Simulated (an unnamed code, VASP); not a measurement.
Two plane-wave programs on InGaAs2

```
In Ga As
1.0
     4.15328    0.00000    0.00000
     0.00000    4.15328    0.00000
     0.00000    0.00000    5.92230
In Ga As
1 1 2
Direct
  0.00000 0.00000 0.50000
  0.50000 0.50000 0.00000
  0.50000 0.00000 0.76989
  0.00000 0.50000 0.23011
```

Alike in both runs: functional r2SCAN; k mesh 8 × 8 × 6; occupations gaussian, width 0.01 eV; no spin polarisation.

The unnamed code relaxed the structure, and its values are those at the end. VASP's run is a single point on that final structure, the one shown.

```csv
,VASP,unnamed code
version,VASP 6.6.1,unnamed code
potentials or method,"VASP PAW PBE potentials, release 64 (In_d, Ga_d, As), cutoff 520 eV","scalar-relativistic, plane waves, PAW"
valence electrons in the cell,36,56
```

|  | VASP | unnamed code | unnamed code less VASP |
| --- | --- | --- | --- |
| gap on the k mesh at the Fermi level (eV) | 0.28 | 0.30 | +0.010 |
| least direct gap on the mesh (eV) | 0.28 | 0.30 | +0.010 |
| pressure (GPa) | 0.0 | 0.0 | -0.05 |

VASP's potentials were made for PBE, not for r2SCAN. VASP's potentials hold 36 valence electrons a cell and the unnamed code's 56, so a difference there can come from the potentials and not from the codes.

Time and hardware:

|  | unnamed code | VASP |
| --- | --- | --- |
| wall time | 171 s | not given |
| run on | 1 thread | 1 core |
| processor | Intel Xeon Platinum 8375C (Ice Lake) | Intel Xeon 8259CL |
| launch command | `dft run input.yaml --threads 1 --pin off --max-ram 2560MiB --backend cpu --events-out ev --progress --plain --runs-dir out` | `mpirun -np 1 vasp_std > vasp.out` |

Each time is that of a single run on a host shared with other jobs, which can slow it. The unnamed code's time covers its whole relaxation, of 5 steps. The unnamed code was a development build.
